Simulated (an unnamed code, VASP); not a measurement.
# SnTe: VASP beside the unnamed code

POSCAR

```
SnTe
1.0
    0.0000000000      3.6111460000      3.6111460000
    3.6111460000      0.0000000000      3.6111460000
    3.6111460000      3.6111460000      0.0000000000
Te Sn
1 1
Direct
    0.2500000000      0.2500000000      0.2500000000
    0.0000000000      0.0000000000      0.0000000000
```

Contents of INCAR.step1:

```
SYSTEM = SnTe
PREC     = Accurate       ! precision mode
ENCUT    = 600            ! plane-wave cutoff, eV
ISMEAR   = -1             ! smearing method
SIGMA    = 0.05           ! smearing width, eV
LREAL    = .FALSE.        ! projectors in reciprocal space
LASPH    = .TRUE.         ! aspherical terms in the spheres
NELM     = 80             ! most SCF steps
GGA      = PE             ! functional
ALGO     = Normal         ! electronic algorithm
EDIFF    = 1E-4           ! SCF threshold, eV
LWAVE    = .TRUE.         ! write WAVECAR
LCHARG   = .FALSE.        ! write CHGCAR
```

The input INCAR.step2:

```
SYSTEM = SnTe
PREC     = Accurate       ! precision mode
ENCUT    = 600            ! plane-wave cutoff, eV
EDIFF    = 1E-7           ! SCF threshold, eV
ISMEAR   = -1             ! smearing method
SIGMA    = 0.05           ! smearing width, eV
LREAL    = .FALSE.        ! projectors in reciprocal space
LASPH    = .TRUE.         ! aspherical terms in the spheres
NELM     = 80             ! most SCF steps
ALGO     = Normal         ! electronic algorithm
ISIF     = 3              ! what is computed and relaxed
LWAVE    = .FALSE.        ! write WAVECAR
LCHARG   = .FALSE.        ! write CHGCAR
METAGGA  = R2SCAN         ! meta-GGA
LMIXTAU  = .TRUE.       
IBRION   = 2              ! ionic algorithm
NSW      = 60             ! ionic steps
EDIFFG   = -0.01          ! ionic threshold
ISTART   = 1
```

File KPOINTS:

```
regular mesh
0
G
  7 7 7
  0 0 0
```

File input.yaml:

```yaml
crystal:
  lattice:
    - [0.0, 3.611146, 3.611146]
    - [3.611146, 0.0, 3.611146]
    - [3.611146, 3.611146, 0.0]
  atoms:
    - { symbol: Te, position: [0.25, 0.25, 0.25] }
    - { symbol: Sn, position: [0.0, 0.0, 0.0] }
hamiltonian:
  xc: r2scan
  pseudopotentials: { kind: paw }
kpoints:
  mp_grid: { grid: [7, 7, 7] }
scf:
  occupations: { method: fermi_dirac, width: 0.05 }
output:
  forces: true
  stress: true
  eigenvalues: true
  write_density: true
  write_potential: true
  elf: true
  volumetric_format: npy
relax:
  f_tol: 0.01
  max_steps: 40
  cell: { stress_tol: 0.05 }
```

Alike in both runs: task relaxation of cell and atoms; functional r2SCAN; k mesh 7 × 7 × 7; occupations fermi-dirac, width 0.05 eV; no spin polarisation.

|  | VASP | unnamed code |
| --- | --- | --- |
| version | VASP 6.6.1 | unnamed code |
| potentials or method | VASP PAW PBE potentials, release 64 (Te, Sn_d) | unnamed-code PAW |
| plane-wave cutoff (eV) | 600 | 500 |
| valence electrons in the cell | 20 | 30 |

VASP gave:

- gap on the k mesh at the Fermi level, each at its own relaxed structure (eV): 0.34
- relaxed volume (Å³/atom): 46.03
- relaxed length of the cell vector where the two differ most in proportion (Å): 5.068

Problem. What did the unnamed code give for the same quantities?

Solution. gap on the k mesh at the Fermi level, each at its own relaxed structure (eV): 0.34; relaxed volume (Å³/atom): 46.01; relaxed length of the cell vector where the two differ most in proportion (Å): 5.068.

VASP's potentials were made for PBE, not for r2SCAN. VASP's potentials hold 20 valence electrons a cell and the unnamed code's 30, so a difference there can come from the potentials and not from the codes.

Spin-orbit coupling is off throughout. Noted on the unnamed code's run: odd divisions of the mesh miss points on the zone boundary, where band edges often lie, so the gap on the mesh can be too wide; the plane-wave basis is chosen anew once the cell has moved, so the energies of steps on either side of that aren't comparable.

Run times:

- unnamed code: 11 s of wall time on 2 threads of an Intel Xeon Platinum 8488C (Sapphire Rapids), started by `dft run input.yaml --threads 2 --pin off --max-ram 5632MiB --backend cpu --events-out ev --progress --plain --runs-dir out`.

Each time is that of a single run on a host shared with other jobs, which can slow it. The unnamed code's time covers its whole relaxation, of 3 steps. The unnamed code was a development build. These times show the scale of the cost.
